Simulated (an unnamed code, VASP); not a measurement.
## Two plane-wave programs on SiC

```
Si C
1.0
     0.00000    2.18985    2.18985
     2.18985    0.00000    2.18985
     2.18985    2.18985    0.00000
Si C
1 1
Cartesian
  3.2848 3.2848 3.2848
  0.0000 0.0000 0.0000
```

Alike in both runs: task single point; functional LDA; k mesh 11 × 11 × 11; occupations fermi-dirac, width 0.01 eV; no spin polarisation.

|  | VASP | unnamed code |
| --- | --- | --- |
| version | VASP 6.6.1 | unnamed code |
| potentials or method | VASP PAW LDA potentials, release 64 (Si, C), cutoff 600 eV | plane-wave PAW DFT |
| valence electrons in the cell | 8 | 8 |

```tsv
	VASP	unnamed code	unnamed code less VASP
gap on the k mesh at the Fermi level (eV)	1.41	1.42	+0.011
```

LDA's correlation is that of Perdew and Zunger in VASP and of Perdew and Wang (1992) in the unnamed code.

How long it took:

- unnamed code: 1.5 s of wall time on 2 threads of an AMD EPYC 7R13 (Zen 3), started by `dft run input.yaml --threads 2 --pin off --max-ram 20725MiB --backend cpu --events-out ev --progress --plain --runs-dir out`.

Each time is that of a single run on a host shared with other jobs, which can slow it. A time includes anything else that the run computed. The unnamed code was a development build.
